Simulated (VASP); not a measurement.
Write the native input for VASP 6.6.1 that does the following.

* Task: single point
* Functional: PBE
* Dispersion: D3(BJ)
* Potentials or basis: VASP PAW PBE potentials, release 64 (Hf_pv, O)
* Cutoff: 520 eV
* k mesh: 9 × 9 × 1
* Occupations: gaussian, width 0.02 eV
* Spin: no spin polarisation
* Dipole correction: yes
* Further INCAR settings: ALGO = Normal; EDIFF = 1e-06; NBANDS = 18; NELMDL = -8

The structure of HfO2 lies in POSCAR:

```
HfO2
1.0
    3.0700000000      0.0000000000      0.0000000000
   -1.5350000000      2.6586979896      0.0000000000
    0.0000000000      0.0000000000     32.0000000000
Hf O
1 2
Direct
    0.0000000000      0.0000000000      0.5000000000
    0.3333333333      0.6666666667      0.5283125000
    0.6666666667      0.3333333333      0.4716875000
```

The input as run:

INCAR

```
SYSTEM = HfO2
PREC = Accurate
ENCUT = 520
EDIFF = 1E-6
ISMEAR = 0
SIGMA = 0.02
LREAL = .FALSE.
LASPH = .TRUE.
NELM = 120
ALGO = Normal
ISIF = 2
LWAVE = .FALSE.
LCHARG = .TRUE.
LDIPOL = .TRUE.
IDIPOL = 3
DIPOL = 0.5 0.5 0.500
GGA = PE
IVDW = 12
LELF = .TRUE.
LVHAR = .TRUE.
LVACPOTAV = .TRUE.
NBANDS = 18
GGA_COMPAT = .FALSE.
NELMDL = -8
```

KPOINTS

```
regular mesh
0
G
  9 9 1
  0 0 0
```

Potentials or basis: VASP PAW PBE potentials, release 64 (Hf_pv, O).

Command:

```sh
$ cat potpaw_PBE.64/Hf_pv/POTCAR potpaw_PBE.64/O/POTCAR > POTCAR
$ mpirun -np 1 vasp_std > vasp.out
```

It gave:

The largest force is 3.108 eV/Å. The band gap on the k mesh is 5.71 eV (least direct gap 5.93 eV). The dispersion energy per atom is -0.121 eV.

Caveat: spin-orbit coupling is left out, which moves the levels of the heavy elements.

Wall time 52 s on 1 thread of Intel(R) Xeon(R) 6975P-C (Granite Rapids) (shared host), peak memory 0.39 GiB.
